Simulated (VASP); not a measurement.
Here is a VASP 6.6.1 calculation.

The input INCAR:

```
  PREC = Accurate
  ENCUT = 500
  EDIFF = 1E-6
  ISMEAR = 0
  SIGMA = 0.1
  LREAL = F
  LASPH = T
  NELM = 120
  ALGO = Normal
  ISIF = 2
  LWAVE = F
  LCHARG = T
  GGA = PE
  LELF = T
  LVHAR = T
  NBANDS = 16
  GGA_COMPAT = F
```

KPOINTS

```
regular mesh
0
Gamma
  18 18 8
```

POSCAR

```
CsHf
1.0
    3.3707994294      0.0000000000      0.0000000000
   -1.6853997147      2.9191979369      0.0000000000
    0.0000000000      0.0000000000      6.9647075541
Cs Hf
1 1
Direct
    0.0000000000      0.0000000000      0.0000000000
    0.6666666667      0.3333333333      0.5000000000
```

Potentials or basis: VASP PAW PBE potentials, release 64 (Cs_sv, Hf_pv).

The run is started by

```bash
$ cat potpaw_PBE.64/Cs_sv/POTCAR potpaw_PBE.64/Hf_pv/POTCAR > POTCAR
$ mpirun -np 1 vasp_std > vasp.out
```

(1) Estimate the pressure.

(2) What does it give for the band gap on the k mesh?

Results:

(1) 0.1 GPa.

(2) zero (an odd number of electrons rules out a gap without spin polarisation).

Caveat: spin-orbit coupling is left out, which moves the levels of the heavy elements.

The PBE single point behind this (2 atoms in its input) took 3.9 min (wall time) on one MPI rank of Intel Xeon 8481C. The host was shared with other jobs.
